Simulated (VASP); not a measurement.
# AlCu3 (Pm-3m) in VASP: notebook

AlCu3 is run at these levels: PBEsol; tasks: relaxation of cell and atoms.

All numbers are computed with VASP 6.6.1; they aren't measurements. Logs are shortened: lines on timing, memory, paths and dates and some standing lists are left out, and cuts for length are marked.

## 1. The cell of the first run

Symmetry: Pm-3m, No. 221, cubic system. The conventional cell has a = 3.631 Å, b = 3.631 Å, c = 3.631 Å, α = 90.00°, β = 90.00°, γ = 90.00°. Within 3.4 Å of Al (site symmetry m-3m) lie 12 Cu at 2.57 Å. Cu (site symmetry 4/mmm) has 4 Al at 2.57 Å and 8 Cu at 2.57 Å within 3.4 Å.

## 2. Relaxation of cell and atoms, PBEsol

INCAR reads:

```
SYSTEM = AlCu3
  ALGO = Normal
  EDIFF = 1E-7
  EDIFFG = -0.03
  ENCUT = 600
  GGA = PS
  GGA_COMPAT = .False.
  IBRION = 2
  ISIF = 3
  ISMEAR = 0
  LASPH = .True.
  LCHARG = .False.
  LREAL = .False.
  LWAVE = .False.
  NELM = 120
  NELMIN = 4
  NSW = 60
  PREC = Accurate
  SIGMA = 0.05
```

KPOINTS reads:

```
k-points
0
Gamma
  6 6 6
  0 0 0
```

POSCAR reads:

```
AlCu3
1.0
    3.6314798987      0.0000000000      0.0000000000
    0.0000000000      3.6314798987      0.0000000000
    0.0000000000      0.0000000000      3.6314798987
Al Cu
1 3
Direct
    0.0000000000      0.0000000000      0.0000000000
    0.0000000000      0.5000000000      0.5000000000
    0.5000000000      0.0000000000      0.5000000000
    0.5000000000      0.5000000000      0.0000000000
```

Potentials or basis: VASP PAW PBE potentials, release 64 (Al, Cu).

The run is started by

```console
$ cat potpaw_PBE.64/Al/POTCAR potpaw_PBE.64/Cu/POTCAR > POTCAR
$ mpirun -np 1 vasp_std > vasp.out
```

OUTCAR:

```text
SYSTEM = AlCu3
   EDIFF = 1E-7
   EDIFFG = -0.03
   ENCUT = 600
   GGA = PS
   IBRION = 2
   ISIF = 3
   ISMEAR = 0
   LASPH = .True.
   LREAL = .False.
   NELM = 120
   NELMIN = 4
   NSW = 60
   PREC = Accurate

 ion  position               nearest neighbor table
   1  0.000  0.000  0.000-   2 2.57   3 2.57   4 2.57   2 2.57   3 2.57   2 2.57   4 2.57   2 2.57
                             3 2.57   4 2.57   3 2.57   4 2.57
   2  0.000  0.500  0.500-   1 2.57   3 2.57   4 2.57   1 2.57   4 2.57   1 2.57   3 2.57   1 2.57
                             3 2.57   4 2.57   4 2.57   3 2.57
   3  0.500  0.000  0.500-   1 2.57   2 2.57   4 2.57   1 2.57   4 2.57   2 2.57   4 2.57   4 2.57
                             1 2.57   2 2.57   1 2.57   2 2.57
   4  0.500  0.500  0.000-   1 2.57   2 2.57   3 2.57   2 2.57   3 2.57   1 2.57   3 2.57   3 2.57
                             1 2.57   2 2.57   2 2.57   1 2.57

  LATTYP: Found a simple cubic cell.
 ALAT       =     3.6314798987

  Lattice vectors:

 A1 = (   3.6314798987,   0.0000000000,   0.0000000000)
 A2 = (   0.0000000000,   3.6314798987,   0.0000000000)
 A3 = (   0.0000000000,   0.0000000000,   3.6314798987)

Analysis of symmetry for initial positions (statically):
=====================================================================
 Subroutine PRICEL returns:
 Original cell was already a primitive cell.

 Routine SETGRP: Setting up the symmetry group for a
 simple cubic supercell.

 Subroutine GETGRP returns: Found 48 space group operations
 (whereof 48 operations were pure point group operations)
 out of a pool of 48 trial point group operations.

The static configuration has the point symmetry O_h .

Analysis of symmetry for dynamics (positions and initial velocities):
=====================================================================
 Subroutine PRICEL returns:
 Original cell was already a primitive cell.

 Routine SETGRP: Setting up the symmetry group for a
 simple cubic supercell.

 Subroutine GETGRP returns: Found 48 space group operations
 (whereof 48 operations were pure point group operations)
 out of a pool of 48 trial point group operations.

The dynamic configuration has the point symmetry O_h .

[... 156 lines left out ...]
  in kB        6.0085970      6.0085970      6.0085970     -0.0000000     -0.0000000      0.0000000
  external PRESSURE =       6.0085970 kB  Pullay stress =       0.0000000 kB

 VOLUME and BASIS-vectors are now :
 -----------------------------------------------------------------------------
  energy-cutoff  :      600.00
  volume of cell :       47.89
      direct lattice vectors                 reciprocal lattice vectors
     3.631479899  0.000000000  0.000000000     0.275369829  0.000000000  0.000000000
     0.000000000  3.631479899  0.000000000     0.000000000  0.275369829  0.000000000
     0.000000000  0.000000000  3.631479899     0.000000000  0.000000000  0.275369829

 POSITION                                       TOTAL-FORCE (eV/Angst)
 -----------------------------------------------------------------------------------
      0.00000      0.00000      0.00000         0.000000      0.000000      0.000000
      0.00000      1.81574      1.81574         0.000000      0.000000      0.000000
      1.81574      0.00000      1.81574         0.000000      0.000000      0.000000
      1.81574      1.81574      0.00000         0.000000      0.000000      0.000000
 -----------------------------------------------------------------------------------
    total drift:                                0.000000      0.000000     -0.000000

  FREE ENERGIE OF THE ION-ELECTRON SYSTEM (eV)
  ---------------------------------------------------
  free  energy   TOTEN  =       -17.8058321910 eV

  energy  without entropy=      -17.8033355025  energy(sigma->0) =      -17.80458385

--------------------------------------- Ionic step        2  -------------------------------------------

 number of electron      35.9999979 magnetization

 Free energy of the ion-electron system (eV)
  ---------------------------------------------------
  ext. energy  EPLUGINS =         0.00000000
  ---------------------------------------------------
  free energy    TOTEN  =       -17.80604367 eV

  energy without entropy =      -17.80354698  energy(sigma->0) =      -17.80479533

 E-fermi :   8.7196     XC(G=0): -12.4687

 val. band max:        8.2596444572   @ k =   0.0000   0.0000   0.0000
 cond. band min:       8.7434964182   @ k =   0.3333   0.1667   0.0000
 fundamental gap:      0.4838519610
 Fermi energy:         8.7196496044

 k-point     1 :       0.0000    0.0000    0.0000
  band No.  band energies     occupation
      1      -2.1281      2.00000
      2       3.1644      2.00000
      3       3.7229      2.00000
      4       3.7229      2.00000
      5       3.9977      2.00000
      6       3.9977      2.00000
[... 489 lines left out ...]
     21      10.3113      0.00000
     22      10.3113      0.00000

------------------------ aborting loop because EDIFF is reached ----------------------------------------

  FORCE on cell =-STRESS in cart. coord.  units (eV):
  Direction    XX          YY          ZZ          XY          YZ          ZX
  --------------------------------------------------------------------------------------
  -------------------------------------------------------------------------------------
  Total       -0.1113704     -0.1113704     -0.1113704     -0.0000000      0.0000000      0.0000000
  in kB       -3.7017760     -3.7017760     -3.7017760     -0.0000000      0.0000000      0.0000000
  external PRESSURE =      -3.7017760 kB  Pullay stress =       0.0000000 kB

 VOLUME and BASIS-vectors are now :
 -----------------------------------------------------------------------------
  energy-cutoff  :      600.00
  volume of cell :       48.20
      direct lattice vectors                 reciprocal lattice vectors
     3.639346158  0.000000000  0.000000000     0.274774632  0.000000000 -0.000000000
    -0.000000000  3.639346158 -0.000000000    -0.000000000  0.274774632  0.000000000
     0.000000000 -0.000000000  3.639346158    -0.000000000  0.000000000  0.274774632

 POSITION                                       TOTAL-FORCE (eV/Angst)
 -----------------------------------------------------------------------------------
      0.00000      0.00000      0.00000         0.000000      0.000000      0.000000
     -0.00000      1.81967      1.81967        -0.000000      0.000000      0.000000
      1.81967     -0.00000      1.81967         0.000000     -0.000000      0.000000
      1.81967      1.81967      0.00000         0.000000      0.000000      0.000000
 -----------------------------------------------------------------------------------
    total drift:                                0.000000      0.000000     -0.000000

  FREE ENERGIE OF THE ION-ELECTRON SYSTEM (eV)
  ---------------------------------------------------
  free  energy   TOTEN  =       -17.8060436708 eV

  energy  without entropy=      -17.8035469823  energy(sigma->0) =      -17.80479533

 reached required accuracy - stopping structural energy minimisation
```

It took 41 s on 1 thread of Intel Xeon (Emerald Rapids), shared host; peak memory 0.18 GiB.

Results:

| Property | Result |
| --- | --- |
| Free energy | -17.8060 eV |
| Relaxed volume | 12.05 Å³/atom |
| Relaxed cell | a = 3.639 Å, b = 3.639 Å, c = 3.639 Å, α = 90.00°, β = 90.00°, γ = 90.00° |
| Space group after relaxing (to 0.1 Å) | Pm-3m (No. 221) |
| Energy gained by relaxing | 0.1 meV/atom |
| Ionic steps | 2 |
| Pressure after relaxing | -0.4 GPa |
| Band gap on the k mesh | zero (bands 18 and 19 overlap by 5.51 eV) |

Step by step:
| step | energy change (eV) | largest force (eV/Å) | pressure (GPa) | volume (Å³) |
| --- | --- | --- | --- | --- |
| 1 | 0.0000 | 0.0000 | 0.60 | 47.89 |
| 2 | -0.0002 | 0.0000 | -0.37 | 48.20 |

Final structure:
```
Al Cu
1.0
     3.63935    0.00000    0.00000
     0.00000    3.63935    0.00000
     0.00000    0.00000    3.63935
Al Cu
1 3
Direct
  0.00000 0.00000 0.00000
  0.00000 0.50000 0.50000
  0.50000 0.00000 0.50000
  0.50000 0.50000 0.00000
```

Levels at points of the mesh, in eV from the Fermi level:
| k point | band 14 | band 15 | band 16 | band 17 | band 18 | band 19 | band 20 | band 21 | band 22 |
| --- | --- | --- | --- | --- | --- | --- | --- | --- | --- |
| (0.00, 0.00, 0.00) | -2.22 | -2.22 | -2.22 | -0.46 | -0.46 | -0.46 | 4.21 | 4.21 | 4.91 |
| (0.50, 0.00, 0.00) | -3.12 | -3.04 | -2.64 | -2.22 | 3.61 | 3.61 | 3.73 | 3.73 | 4.60 |
| (0.50, 0.50, 0.00) | -3.05 | -3.04 | -2.91 | -2.52 | -1.37 | -1.37 | 6.17 | 6.26 | 6.26 |
| (0.50, 0.50, 0.50) | -3.12 | -3.12 | -2.39 | -2.39 | -2.39 | -1.60 | 1.14 | 1.59 | 1.59 |

Caveat: the PAW data sets were made with another functional, which shifts forces and pressure a little.

## 3. Relaxation of cell and atoms, PBEsol

This run uses another cell than the first one, of 15.64 Å³/atom.

INCAR reads:

```
SYSTEM = AlCu3
PREC = Accurate ; ENCUT = 600
EDIFF = 1E-7 ; ISMEAR = 0
SIGMA = 0.05 ; LREAL = .False.
LASPH = .True. ; NELM = 120
ALGO = Normal ; ISIF = 3
LWAVE = .False. ; LCHARG = .False.
GGA = PS ; IBRION = 2
NSW = 60 ; EDIFFG = -0.03
GGA_COMPAT = .False. ; NELMIN = 4
```

KPOINTS reads:

```
Automatic mesh
0
Gamma
  5 5 5
  0 0 0
```

POSCAR reads:

```
AlCu3
1.0
    3.9700000000      0.0000000000      0.0000000000
    0.0000000000      3.9700000000      0.0000000000
    0.0000000000      0.0000000000      3.9700000000
Al Cu
1 3
Direct
    0.0000000000      0.0000000000      0.0000000000
    0.5000000000      0.0000000000      0.0000000000
    0.0000000000      0.0000000000      0.5000000000
    0.0000000000      0.5000000000      0.0000000000
```

Potentials or basis: VASP PAW PBE potentials, release 64 (Al, Cu).

The run is started by

```console
$ cat potpaw_PBE.64/Al/POTCAR potpaw_PBE.64/Cu/POTCAR > POTCAR
$ mpirun -np 1 vasp_std > vasp.out
```

Wall time 2.3 min (1 thread of Intel Xeon (Emerald Rapids), shared host); peak memory 0.18 GiB.

Results (log left out):

```
Free energy                           : -12.2465 eV
Relaxed volume                        : 23.57 Å³/atom
Relaxed cell                          : a = 4.551 Å, b = 4.551 Å, c = 4.551 Å, α = 90.00°, β = 90.00°, γ = 90.00°
Space group after relaxing (to 0.1 Å) : Pm-3m (No. 221)
Energy gained by relaxing             : 676.4 meV/atom
Ionic steps                           : 4
Pressure after relaxing               : -0.1 GPa
Band gap on the k mesh                : zero (bands 18 and 19 overlap by 1.40 eV)
```

The path:
| step | energy change (eV) | largest force (eV/Å) | pressure (GPa) | volume (Å³) |
| --- | --- | --- | --- | --- |
| 1 | 0.0000 | 0.0000 | 39.03 | 62.57 |
| 2 | -2.5946 | 0.0000 | -3.33 | 103.81 |
| 3 | -2.7033 | 0.0000 | 0.66 | 92.66 |
| 4 | -2.7056 | 0.0000 | -0.12 | 94.29 |

Final structure:
```yaml
crystal:
  lattice:
    - [4.55145, 0.00000, 0.00000]
    - [0.00000, 4.55145, 0.00000]
    - [0.00000, 0.00000, 4.55145]
  atoms:
    - { symbol: Al, position: [0.00000, 0.00000, 0.00000] }
    - { symbol: Cu, position: [0.50000, 0.00000, 0.00000] }
    - { symbol: Cu, position: [0.00000, 0.00000, 0.50000] }
    - { symbol: Cu, position: [0.00000, 0.50000, 0.00000] }
```

Levels at points of the mesh, in eV from the Fermi level:
| k point | band 15 | band 16 | band 17 | band 18 | band 19 | band 20 | band 21 | band 22 |
| --- | --- | --- | --- | --- | --- | --- | --- | --- |
| (0.00, 0.00, 0.00) | -1.72 | -1.48 | -0.04 | -0.04 | -0.04 | 2.24 | 2.24 | 4.76 |

Caveat: the volume moved by over 15 % at a fixed basis, so the end points are rough; the PAW data sets were made with another functional, which shifts forces and pressure a little.

The gap in the log of VASP goes by the Fermi energy; the results here count the filled bands.